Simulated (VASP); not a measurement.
Input of a VASP 6.6.1 run:

The input INCAR:

```
SYSTEM = Si32C
ALGO = Normal
EDIFF = 1E-6
ENCUT = 520
GGA = PE
GGA_COMPAT = .False.
ISIF = 2
ISMEAR = -1
LASPH = .True.
LCHARG = .True.
LELF = .True.
LREAL = Auto
LVHAR = .True.
LWAVE = .False.
NBANDS = 88
NELM = 120
PREC = Accurate
SIGMA = 0.01
```

File KPOINTS:

```
Automatic mesh
0
Gamma
  1 1 1
  0.25 0.25 0.25
```

Contents of POSCAR:

```
Si32C
1.0
   -5.4697269700      5.4697269700      5.4697269700
    5.4697269700     -5.4697269700      5.4697269700
    5.4697269700      5.4697269700     -5.4697269700
Si C
32 1
Direct
   -0.0078761964     -0.0016210641      0.2457552185
    0.0061710194      0.2547399340      0.0058603556
   -0.0089507058      0.4983701619      0.7447124126
   -0.0240198606      0.7432389054      0.4842038474
    0.2431157210     -0.0016414227     -0.0116746725
    0.2310904520      0.2534636127      0.7393088767
    0.2516224946      0.5262724107      0.5052793030
    0.2305967659      0.7432739727      0.2296943907
    0.5465013413     -0.0016727982      0.8001804499
    0.4856675548      0.2534324032      0.4847637235
    0.4910226865      0.4983277588      0.2446961270
    0.4958541307      0.7419562117      0.0034824276
    0.7347108533     -0.0016401125      0.4967327580
    0.7522413369      0.2547581579      0.2598516521
    0.7237187394      0.4704740772     -0.0226267563
    0.7498124172      0.7419718467      0.7494920780
   -0.0173924719     -0.0016495261      0.4928178812
    0.0026817558      0.2593660636      0.2563214826
   -0.0161552206      0.4895678523     -0.0135807450
   -0.0051003595      0.7456016184      0.7404339639
    0.2391885139     -0.0016499302      0.2362349148
    0.2476315429      0.2511021300     -0.0068267344
    0.2415555088      0.5071850963      0.7463023027
    0.2285063989      0.7722781863      0.4821954295
    0.5041613481     -0.0016585621      0.0251525680
    0.4546061828      0.2244807615      0.7082883746
    0.4926418089      0.5071509353      0.4952175997
    0.4867915721      0.7455789721      0.2485587935
    0.7714507303     -0.0016555226      0.7577561544
    0.7395539637      0.2511244299      0.5013084993
    0.7327164722      0.4895308472      0.2374642988
    0.7417027226      0.7373884030     -0.0046529321
    0.3868160652     -0.0016185815      0.6407929202
```

Potentials or basis: VASP PAW PBE potentials, release 64 (Si, C).

Launch:

```bash
$ cat potpaw_PBE.64/Si/POTCAR potpaw_PBE.64/C/POTCAR > POTCAR
$ mpirun -np 1 vasp_std > vasp.out
```

Question: Estimate the pressure.

Answer: 1.4 GPa.

Question: Predict the largest force.

Answer: 0.019 eV/Å.

Forces on the atoms (eV/Å):
```
Si  -0.001  0.002  0.000
Si  -0.005 -0.001  0.000
Si  -0.001 -0.002  0.001
Si  -0.002  0.004  0.001
Si   0.000 -0.001  0.001
Si   0.000  0.005  0.003
Si  -0.001 -0.001  0.000
Si   0.002 -0.002 -0.003
Si   0.001  0.017  0.000
Si   0.004  0.002 -0.001
Si  -0.001 -0.002  0.001
Si   0.002 -0.003  0.003
Si   0.001  0.000 -0.001
Si  -0.001 -0.001 -0.003
Si  -0.002 -0.001  0.000
Si  -0.001 -0.001  0.002
Si   0.001  0.004  0.001
Si  -0.002 -0.001 -0.005
Si  -0.003  0.000  0.002
Si  -0.001  0.000 -0.001
Si  -0.002  0.002  0.000
Si   0.000  0.000  0.002
Si   0.002 -0.001 -0.003
Si  -0.001  0.001 -0.002
Si  -0.002  0.002  0.004
Si   0.004 -0.001  0.002
Si  -0.002  0.000  0.004
Si  -0.003  0.000 -0.002
Si   0.005 -0.004 -0.001
Si   0.000  0.000  0.001
Si   0.001  0.001  0.000
Si   0.001 -0.002 -0.002
C    0.008 -0.017 -0.004
```

Caveat: the k points lie up to 0.81 Å⁻¹ apart, too coarse for converged energies, forces and pressures.

Run time: the PBE single point behind this (33 atoms in its input) took 2.7 min on one MPI rank of Intel Xeon 8481C. The host was shared, so the time is rough.
